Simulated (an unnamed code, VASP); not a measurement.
Ir in VASP and in the unnamed code

```
CELL_PARAMETERS angstrom
0.00000 1.90609 1.90609
1.90609 0.00000 1.90609
1.90609 1.90609 0.00000
ATOMIC_POSITIONS crystal
Ir 0.00000 0.00000 0.00000
```

Alike in both runs: functional LDA; k mesh 14 × 14 × 14; occupations fermi-dirac, width 0.1 eV; no spin polarisation.

The unnamed code relaxed the structure, and its values are those at the end. VASP's run is a single point on that final structure, the one shown.

|  | VASP | unnamed code |
| --- | --- | --- |
| version | VASP 6.6.1 | unnamed code |
| potentials or method | VASP PAW LDA potentials, release 64 (Ir), cutoff 520 eV | plane waves (420 eV) with PAW, scalar-relativistic |
| valence electrons in the cell | 9 | 17 |

VASP gave:

| Quantity | Value |
| --- | --- |
| pressure (GPa) | 2.6 |

Which values does the unnamed code return?

Pressure (GPa): 0.0.

LDA's correlation is that of Perdew and Zunger in VASP and of Perdew and Wang (1992) in the unnamed code. VASP's potentials hold 9 valence electrons a cell and the unnamed code's 17, so a difference there can come from the potentials and not from the codes.

Neither program's run includes spin-orbit coupling.
